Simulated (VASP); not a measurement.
**Ge: relaxation of cell and atoms with revPBE+D3(BJ)**

Crystal: Ge.

```
Ge
1.0
     0.00000    2.82891    2.82891
     2.82891    0.00000    2.82891
     2.82891    2.82891    0.00000
Ge
2
Direct
  0.00000 0.00000 0.00000
  0.25000 0.25000 0.25000
```

* Program: VASP 6.6.1
* Task: relaxation of cell and atoms
* Functional: revPBE
* Dispersion: D3(BJ)
* Potentials or basis: VASP PAW PBE potentials, release 64 (Ge_d)
* Cutoff: 500 eV
* k mesh: 6 × 6 × 6
* Occupations: gaussian, width 0.01 eV
* Spin: no spin polarisation
* Dipole correction: no
* Further INCAR settings: ALGO = Normal; EDIFF = 1e-07; IBRION = 2; EDIFFG = -0.03; NSW = 80; ISIF = 3

```
Relaxed volume                        : 22.86 Å³/atom
Relaxed cell                          : a = 4.013 Å, b = 4.013 Å, c = 4.013 Å, α = 60.00°, β = 60.00°, γ = 60.00°
Space group after relaxing (to 0.1 Å) : Fd-3m (No. 227)
Energy gained by relaxing             : 0.2 meV/atom
Ionic steps                           : 2
Pressure after relaxing               : -0.2 GPa
Band gap on the k mesh                : 0.03 eV
Dispersion energy per atom            : -0.564 eV
```

Step by step:
| step | energy change (eV) | largest force (eV/Å) | pressure (GPa) | volume (Å³) |
| --- | --- | --- | --- | --- |
| 1 | 0.0000 | 0.0000 | 0.47 | 45.28 |
| 2 | -0.0003 | 0.0000 | -0.20 | 45.71 |

Final structure:
```
CELL_PARAMETERS angstrom
0.00000 2.83788 2.83788
2.83788 0.00000 2.83788
2.83788 2.83788 0.00000
ATOMIC_POSITIONS crystal
Ge 0.00000 0.00000 0.00000
Ge 0.25000 0.25000 0.25000
```

Levels at points of the mesh, in eV from the valence-band top:
```
           k point  band 12  band 13  band 14  band 15  band 16  band 17
(0.00, 0.00, 0.00)     0.00     0.00     0.00     0.03     2.55     2.55
(0.50, 0.00, 0.00)    -7.53    -1.39    -1.39     0.22     3.75     3.75
(0.50, 0.50, 0.00)    -8.83    -3.04    -3.04     0.82     0.82     9.47
```

Run time: 25 s on 1 thread of Intel Xeon 8481C, with other jobs on the host, peak memory 0.18 GiB.

Caveat: the PAW data sets were made with another functional, which shifts forces and pressure a little. Zero-point motion and thermal expansion aren't in these numbers.
